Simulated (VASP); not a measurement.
Mn:

```xyz
2
Lattice="0.0000 2.4595 2.4595 2.4595 0.0000 2.4595 2.4595 2.4595 0.0000" Properties=species:S:1:pos:R:3 pbc="T T T"
Mn    2.4595    2.4595    2.4595
Mn    3.6892    3.6892    3.6892
```

* Program: VASP 6.6.1
* Task: relaxation of cell and atoms
* Functional: PBEsol
* Potentials or basis: VASP PAW PBE potentials, release 64 (Mn_pv)
* Cutoff: 600 eV
* k mesh: 20 × 20 × 20
* Occupations: gaussian, width 0.1 eV
* Spin: no spin polarisation

At the start: pressure -3.0 GPa; volume 14.88 Å³/atom.

Question: How do energy, volume and symmetry change on relaxing?

Answer: Over 3 steps the energy falls by 2.6 meV/atom and the volume is 14.60 Å³/atom (-1.9 %); space group Fd-3m (No. 227, to 0.05 Å).

Step by step:
```csv
step,energy change (eV),largest force (eV/Å),pressure (GPa),volume (Å³)
1,0.0000,0.0000,-2.98,29.76
2,0.0017,0.0000,3.69,28.58
3,-0.0053,0.0000,-0.02,29.20
```

Final structure:
```xyz
2
Lattice="0.0000 2.4440 2.4440 2.4440 0.0000 2.4440 2.4440 2.4440 0.0000" Properties=species:S:1:pos:R:3 pbc="T T T"
Mn    2.4440    2.4440    2.4440
Mn    3.6660    3.6660    3.6660
```

Caveat: the PAW data sets were made with another functional, which shifts forces and pressure a little; the run has no spin polarisation.

Cost: the PBEsol cell relaxation behind this (2 atoms in its input) took 4 min of wall time on one MPI rank of Intel Xeon Platinum 8259CL (Skylake/Cascade Lake). Launch command: `mpirun -np 1 vasp_std > vasp.out`. The host was shared with other jobs.
